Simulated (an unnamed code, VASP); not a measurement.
# One calculation of Mn, two programs

```
CELL_PARAMETERS angstrom
4.81658 2.78085 0.85650
-4.81658 2.78085 0.85650
0.00000 -5.56170 0.85650
ATOMIC_POSITIONS crystal
Mn 0.45857 0.22681 0.05392
Mn 0.05392 0.45857 0.22681
Mn 0.22681 0.05392 0.45857
Mn 0.54143 0.77319 0.94608
Mn 0.94608 0.54143 0.77319
Mn 0.77319 0.94608 0.54143
```

Alike in both runs: functional PBE; k mesh 15 × 15 × 15; occupations gaussian, width 0.1 eV; no spin polarisation.

The unnamed code relaxed the structure, and its values are those at the end. VASP's run is a single point on that final structure, the one shown.

```csv
,VASP,unnamed code
version,VASP 6.6.1,unnamed code
potentials or method,"VASP PAW PBE potentials, release 64 (Mn_pv)","scalar-relativistic, plane waves, PAW"
plane-wave cutoff (eV),520,420
valence electrons in the cell,78,90
```

|  | VASP | unnamed code | unnamed code less VASP |
| --- | --- | --- | --- |
| gap on the k mesh at the Fermi level (eV) | none | none | - |
| pressure (GPa) | 0.0 | 0.0 | +0.02 |

A gap of «none» marks a metal or a gap that the smearing closes. With one functional, cell and mesh, what is left measures potentials, basis and numerics. VASP's potentials hold 78 valence electrons a cell and the unnamed code's 90, so a difference there can come from the potentials and not from the codes.
